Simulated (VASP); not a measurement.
# Ni (Fm-3m) in VASP: single point with PBE+D4

Aim: the single point of Ni with PBE+D4.

All numbers are computed with VASP 6.6.1; they aren't measurements. Logs are shortened: lines on timing, memory, paths and dates and some standing lists are left out, and cuts for length are marked.

## (1) The cell of the first run

Symmetry: Fm-3m, No. 225, cubic system. Conventional cell: a = 3.483 Å, b = 3.483 Å, c = 3.483 Å, α = 90.00°, β = 90.00°, γ = 90.00°. Ni (site symmetry m-3m) has 12 Ni at 2.46 Å within 3.3 Å.

## (2) Single point, PBE+D4, collinear spin, ferromagnetic start

The input, INCAR:

```
ALGO = Normal
EDIFF = 1E-6
ENCUT = 600
GGA = PE
GGA_COMPAT = False
ISIF = 2
ISMEAR = 0
ISPIN = 2
IVDW = 13
LASPH = True
LCHARG = False
LMAXMIX = 4
LORBIT = 11
LREAL = False
LWAVE = False
MAGMOM = 0.81
NBANDS = 15
NELM = 200
PREC = Accurate
SIGMA = 0.1
```

The input, KPOINTS:

```
k-points
0
Gamma
  20 20 20
```

The input, POSCAR:

```
Ni
1.0
    0.0000000000      1.7416323419      1.7416323419
    1.7416323419      0.0000000000      1.7416323419
    1.7416323419      1.7416323419      0.0000000000
Ni
1
Direct
    0.0000000000      0.0000000000      0.0000000000
```

Potentials or basis: VASP PAW PBE potentials, release 64 (Ni).

Run with:

```console
$ cat potpaw_PBE.64/Ni/POTCAR > POTCAR
$ mpirun -np 1 vasp_std > vasp.out
```

OUTCAR:

```text
EDIFF = 1E-6
   ENCUT = 600
   GGA = PE
   ISIF = 2
   ISMEAR = 0
   ISPIN = 2
   IVDW = 13
   LASPH = True
   LORBIT = 11
   LREAL = False
   NELM = 200
   PREC = Accurate

 ion  position               nearest neighbor table
   1  0.000  0.000  0.000-

  LATTYP: Found a face centered cubic cell.
 ALAT       =     3.4832646838

  Lattice vectors:

 A1 = (   0.0000000000,   1.7416323419,   1.7416323419)
 A2 = (   1.7416323419,   0.0000000000,   1.7416323419)
 A3 = (   1.7416323419,   1.7416323419,   0.0000000000)

Analysis of symmetry for initial positions (statically):
=====================================================================
 Subroutine PRICEL returns:
 Original cell was already a primitive cell.

 Routine SETGRP: Setting up the symmetry group for a
 face centered cubic supercell.

 Subroutine GETGRP returns: Found 48 space group operations
 (whereof 48 operations were pure point group operations)
 out of a pool of 48 trial point group operations.

The static configuration has the point symmetry O_h .

Analysis of symmetry for dynamics (positions and initial velocities):
=====================================================================
 Subroutine PRICEL returns:
 Original cell was already a primitive cell.

 Routine SETGRP: Setting up the symmetry group for a
 face centered cubic supercell.

 Subroutine GETGRP returns: Found 48 space group operations
 (whereof 48 operations were pure point group operations)
 out of a pool of 48 trial point group operations.

The dynamic configuration has the point symmetry O_h .

Analysis of structural, dynamic, and magnetic symmetry:
=====================================================================
 Subroutine PRICEL returns:
 Original cell was already a primitive cell.

 Routine SETGRP: Setting up the symmetry group for a
 face centered cubic supercell.

 Subroutine GETGRP returns: Found 48 space group operations
 (whereof 48 operations were pure point group operations)
 out of a pool of 48 trial point group operations.

The overall configuration has the point symmetry O_h .

 Subroutine INISYM returns: Found 48 space group operations
 (whereof 48 operations are pure point group operations),
 and found     1 'primitive' translations

----------------------------------------------------------------------------------------

                                     Primitive cell

  volume of cell :      10.5657

  direct lattice vectors                    reciprocal lattice vectors
     0.000000000  1.741632342  1.741632342    -0.287086998  0.287086998  0.287086998
     1.741632342  0.000000000  1.741632342     0.287086998 -0.287086998  0.287086998
     1.741632342  1.741632342  0.000000000     0.287086998  0.287086998 -0.287086998

  length of vectors
     2.463040079  2.463040079  2.463040079     0.497249266  0.497249266  0.497249266

  position of ions in fractional coordinates (direct lattice)
     0.000000000  0.000000000  0.000000000

  ion indices of the primitive-cell ions
   primitive index   ion index
                 1           1

----------------------------------------------------------------------------------------

 KPOINTS: k-points

Automatic generation of k-mesh.
 Grid dimensions read from file:
 generate k-points for:   20   20   20

 Generating k-lattice:

  Cartesian coordinates                     Fractional coordinates (reciprocal lattice)
    -0.014354350  0.014354350  0.014354350     0.050000000  0.000000000  0.000000000
     0.014354350 -0.014354350  0.014354350     0.000000000  0.050000000  0.000000000
     0.014354350  0.014354350 -0.014354350     0.000000000  0.000000000  0.050000000

  Length of vectors
     0.024862463  0.024862463  0.024862463

  Shift w.r.t. Gamma in fractional coordinates (k-lattice)
     0.000000000  0.000000000  0.000000000

 Subroutine IBZKPT returns following result:
 ===========================================

 Found    256 irreducible k-points:

 Following reciprocal coordinates:
            Coordinates               Weight
  0.000000  0.000000  0.000000      1.000000
  0.050000  0.000000  0.000000      8.000000
  0.100000  0.000000  0.000000      8.000000
  0.150000  0.000000  0.000000      8.000000
  0.200000  0.000000  0.000000      8.000000
  0.250000  0.000000  0.000000      8.000000
[... 16 lines left out ...]
 -0.400000  0.050000  0.000000     24.000000
 -0.350000  0.050000  0.000000     24.000000
 [... further k-points ...]
   k-points           NKPTS =    256   k-points in BZ     NKDIM =    256   number of bands    NBANDS=     15
   number of dos      NEDOS =    301   number of ions     NIONS =      1
   total plane-waves  NPLWV =   8000
   dimension x,y,z NGX =    20 NGY =   20 NGZ =   20
   dimension x,y,z NGXF=    40 NGYF=   40 NGZF=   40
   ions per type =               1
   NGX,Y,Z   is equivalent  to a cutoff of  13.50, 13.50, 13.50 a.u.
   NGXF,Y,Z  is equivalent  to a cutoff of  27.00, 27.00, 27.00 a.u.
 SYSTEM =  unknown system
   PREC   = accura    normal or accurate (medium, high low for compatibility)
   ISTART =      0    job   : 0-new  1-cont  2-samecut
   ICHARG =      2    charge: 1-file 2-atom 10-const
   ISPIN  =      2    spin polarized calculation?
   LNONCOLLINEAR =      F non collinear calculations
   LSORBIT =      F    spin-orbit coupling
   LASPH  =      T    aspherical Exc in radial PAW
   ENCUT  =  600.0 eV  44.10 Ry    6.64 a.u.   4.92  4.92  4.92*2*pi/ulx,y,z
   NELM   =    200;   NELMIN=  2; NELMDL= -5     # of ELM steps
   EDIFF  = 0.1E-05   stopping-criterion for ELM
   LREAL  =      F    real-space projection
   EDIFFG = 0.1E-04   stopping-criterion for IOM
   NSW    =      0    number of steps for IOM
   IBRION =     -1    ionic relax: 0-MD 1-quasi-New 2-CG
   NFREE  =      0    steps in history (QN), initial steepest desc. (CG)
   ISIF   =      2    stress and relaxation
   ISYM   =      2    0-nonsym 1-usesym 2-fastsym
   POTIM  = 0.5000    time-step for ionic-motion
   TEBEG  =    0.0;   TEEND  =   0.0 temperature during run
   PSTRESS=    0.0 pullay stress
   NELECT =      10.0000    total number of electrons
   NUPDOWN=      -1.0000    fix difference up-down
   EMIN   =  10.00;   EMAX   =-10.00  energy-range for DOS
   EFERMI =   0.00;   METHOD = LEGACY
   ISMEAR =     0;   SIGMA  =   0.10  broadening in eV -4-tet -1-fermi 0-gaus
   EFERMI_NEDOS =   21; number of points for ismear=-14 and -15
   IALGO  =     38    algorithm
   IMIX   =      4    mixing-type and parameters
     AMIX     =   0.40;   BMIX     =  1.00
     AMIX_MAG =   1.60;   BMIX_MAG =  1.00
  volume/ion in A,a.u.               =      10.57        71.30
  Fermi-wavevector in a.u.,A,eV,Ry     =   1.607342  3.037436 35.151318  2.583549
  Thomas-Fermi vector in A             =   2.703386
   LORBIT       =     11    0 simple, 1 ext, 2 COOP (PROOUT), +10 PAW based schemes
   GGA     = PE    functional components
   LHFCALC =     F    Hartree Fock is set to
   AEXX    =    0.0000 exact exchange contribution
   IVDW    =    13    specifies the selected vdW correction
   LEPSILON=     F    determine dielectric tensor
   LRPA    =     F    only Hartree local field effects (RPA)
 spin polarized calculation
 Gauss-broadening in eV      SIGMA  =   0.10
  energy-cutoff  :      600.00
  volume of cell :       10.57
 maximum number of plane-waves:       364
   NGX =  9   NGY =  9   NGZ =  9

 number of electron      10.0000002 magnetization       0.6229978

 Free energy of the ion-electron system (eV)
  ---------------------------------------------------
  ext. energy  EPLUGINS =         0.00000000
  ---------------------------------------------------
  free energy    TOTEN  =        -5.46866250 eV

  energy without entropy =       -5.46019595  energy(sigma->0) =       -5.46442922

 E-fermi :   9.7976     XC(G=0): -13.4294

 val. band max:        9.7961856575   @ k =   0.4000   0.0000   0.0000
 cond. band min:       9.7987234275   @ k =  -0.2500   0.1000   0.0000
 fundamental gap:      0.0025377700
 Fermi energy:         9.7976279810

 spin component 1

 k-point     1 :       0.0000    0.0000    0.0000
  band No.  band energies     occupation
      1       0.5815      1.00000
      2       7.2869      1.00000
      3       7.2869      1.00000
      4       7.2869      1.00000
      5       8.5130      1.00000
      6       8.5130      1.00000
      7      33.7706      0.00000
      8      37.8614      0.00000
      9      37.8614      0.00000
     10      37.8614      0.00000
     11      40.8996      0.00000
     12      40.8996      0.00000
     13      40.8996      0.00000
     14      43.7912      0.00000
     15      50.4301      0.00000

 k-point     2 :       0.0500    0.0000    0.0000
  band No.  band energies     occupation
      1       0.6816      1.00000
      2       7.2602      1.00000
      3       7.3099      1.00000
      4       7.3099      1.00000
      5       8.5029      1.00000
      6       8.5029      1.00000
      7      33.4948      0.00000
      8      36.4716      0.00000
      9      37.6224      0.00000
     10      37.6224      0.00000
     11      41.2506      0.00000
     12      41.2506      0.00000
     13      41.7729      0.00000
     14      44.6116      0.00000
     15      49.3744      0.00000
[... 365 lines left out ...]
      3       7.3759      1.00000
      4       8.1775      1.00000
      5       9.0314      1.00000
      6       9.5397      0.99987
      7      17.2910      0.00000
      8      31.7088      0.00000
      9      33.9991      0.00000
     10      35.4149      0.00000
     11      38.1670      0.00000
     12      39.5882      0.00000
     13      44.6714      0.00000
     14      53.4532      0.00000
     15      54.1008      0.00000

 k-point    24 :      -0.3500    0.0500    0.0000
  band No.  band energies     occupation
      1       4.4610      1.00000
      2       7.3740      1.00000
      3       7.4311      1.00000
      4       7.5500      1.00000
      5       8.8609      1.00000
      6       9.2240      1.00000
      7      19.1758      0.00000
      8      31.8070      0.00000
      9      34.2629      0.00000
     10      36.2646      0.00000
     11      38.1854      0.00000
     12      40.0616      0.00000
     13      44.4203      0.00000
     14      51.2164      0.00000
     15      52.6796      0.00000

 [... further k-points ...]

 spin component 2

 k-point     1 :       0.0000    0.0000    0.0000
  band No.  band energies     occupation
      1       0.5479      1.00000
      2       8.0366      1.00000
      3       8.0366      1.00000
      4       8.0366      1.00000
      5       9.0959      1.00000
      6       9.0959      1.00000
      7      33.6124      0.00000
      8      37.8392      0.00000
      9      37.8392      0.00000
     10      37.8392      0.00000
     11      41.0036      0.00000
     12      41.0036      0.00000
     13      41.0036      0.00000
     14      43.6707      0.00000
     15      50.6383      0.00000

 k-point     2 :       0.0500    0.0000    0.0000
  band No.  band energies     occupation
      1       0.6482      1.00000
      2       8.0065      1.00000
      3       8.0606      1.00000
      4       8.0606      1.00000
      5       9.0852      1.00000
      6       9.0852      1.00000
      7      33.3666      0.00000
      8      36.4627      0.00000
      9      37.6201      0.00000
     10      37.6201      0.00000
     11      41.3314      0.00000
     12      41.3314      0.00000
     13      41.8020      0.00000
     14      44.5295      0.00000
     15      49.5527      0.00000
[... 365 lines left out ...]
      3       7.9930      1.00000
      4       8.4467      1.00000
      5       9.7752      0.62443
      6      10.1552      0.00000
      7      17.6084      0.00000
      8      31.6433      0.00000
      9      34.0309      0.00000
     10      35.5046      0.00000
     11      38.2112      0.00000
     12      39.6156      0.00000
     13      44.7730      0.00000
     14      53.5272      0.00000
     15      54.6539      0.00000

 k-point    24 :      -0.3500    0.0500    0.0000
  band No.  band energies     occupation
      1       4.6786      1.00000
      2       7.9024      1.00000
      3       8.0157      1.00000
      4       8.0587      1.00000
      5       9.5877      0.99851
      6       9.9148      0.04882
      7      19.4241      0.00000
      8      31.7683      0.00000
      9      34.2729      0.00000
     10      36.3688      0.00000
     11      38.2171      0.00000
     12      40.0831      0.00000
     13      44.4861      0.00000
     14      51.2933      0.00000
     15      52.9869      0.00000

 [... further k-points ...]

------------------------ aborting loop because EDIFF is reached ----------------------------------------

  DFT-D4 for vdW energy calculation

  Edisp (eV):   -0.46734

  FORCE on cell =-STRESS in cart. coord.  units (eV):
  Direction    XX          YY          ZZ          XY          YZ          ZX
  --------------------------------------------------------------------------------------
  -------------------------------------------------------------------------------------
  Total      -0.01856    -0.01856    -0.01856     0.00000     0.00000    -0.00000
  in kB      -2.81489    -2.81489    -2.81489     0.00000     0.00000    -0.00000
  external pressure =       -2.81 kB  Pullay stress =        0.00 kB

 VOLUME and BASIS-vectors are now :
 -----------------------------------------------------------------------------
  energy-cutoff  :      600.00
  volume of cell :       10.57
      direct lattice vectors                 reciprocal lattice vectors
     0.000000000  1.741632342  1.741632342    -0.287086998  0.287086998  0.287086998
     1.741632342  0.000000000  1.741632342     0.287086998 -0.287086998  0.287086998
     1.741632342  1.741632342  0.000000000     0.287086998  0.287086998 -0.287086998

 POSITION                                       TOTAL-FORCE (eV/Angst)
 -----------------------------------------------------------------------------------
      0.00000      0.00000      0.00000        -0.000000      0.000000      0.000000
 -----------------------------------------------------------------------------------
    total drift:                                0.000000      0.000000      0.000000

  FREE ENERGIE OF THE ION-ELECTRON SYSTEM (eV)
  ---------------------------------------------------
  free  energy   TOTEN  =        -5.9360057021 eV

  energy  without entropy=       -5.9275391545  energy(sigma->0) =       -5.93177243

 total charge

# of ion       s       p       d       tot
------------------------------------------
    1        0.511   0.525   8.328   9.363

 magnetization (x)

# of ion       s       p       d       tot
------------------------------------------
    1       -0.007  -0.025   0.665   0.633
```

Run time: 65 s. Hardware: 1 thread of Intel Xeon (Emerald Rapids), shared host; peak memory 0.19 GiB.

What came out:

| Property | Result |
| --- | --- |
| Free energy | -5.9360 eV |
| Pressure | -0.3 GPa |
| Net moment | 0.62 μB per cell |
| Site moments | Ni +0.63 μB |
| Valence electrons inside the program's atomic spheres | Ni 9.36 |
| Dispersion energy per atom | -0.467 eV |
